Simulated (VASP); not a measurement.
Write the native input for VASP 6.6.1 that does the following.

```
Task                   : single point
Functional             : PBE
Potentials or basis    : VASP PAW PBE potentials, release 64 (Ac, Sb)
Cutoff                 : 520 eV
k mesh                 : 4 × 4 × 4
Occupations            : gaussian, width 0.05 eV
Spin                   : no spin polarisation
Dipole correction      : no
Further INCAR settings : ALGO = Normal; EDIFF = 1e-07; NBANDS = 24
```

The structure of AcSb lies in POSCAR:

```
AcSb
1.0
    5.1580760518      0.0000000000      0.0000000000
   -2.5790380259      4.4670248955      0.0000000000
    0.0000000000      0.0000000000      7.1890952211
Ac Sb
2 2
Direct
    0.0000000000      0.0000000000      0.0000000000
    0.0000000000      0.0000000000      0.5000000000
    0.3333333333      0.6666666667      0.2500000000
    0.6666666667      0.3333333333      0.7500000000
```

The input as run:

INCAR

```
PREC = Accurate ; ENCUT = 520
EDIFF = 1E-7 ; ISMEAR = 0
SIGMA = 0.05 ; LREAL = F
LASPH = T ; NELM = 100
ALGO = Normal ; ISIF = 2
LWAVE = F ; LCHARG = F
GGA = PE ; NBANDS = 24
```

KPOINTS

```
regular mesh
0
Gamma
  4 4 4
```

Potentials or basis: VASP PAW PBE potentials, release 64 (Ac, Sb).

Run with:

```console
$ cat potpaw_PBE.64/Ac/POTCAR potpaw_PBE.64/Sb/POTCAR > POTCAR
$ mpirun -np 1 vasp_std > vasp.out
```

Results of the run:

| Item | Value |
| --- | --- |
| Pressure | -0.6 GPa |
| Band gap on the k mesh | zero (bands 16 and 17 overlap by 0.44 eV) |

Caveat: the stress differs along the axes, from -5 to 8 GPa; spin-orbit coupling is left out, which moves the levels of the heavy elements.

Wall time 71 s on 1 thread of Intel(R) Xeon(R) Platinum 8259CL CPU @ 2.50GHz (Skylake/Cascade Lake), on a shared host, peak memory 0.3 GiB.
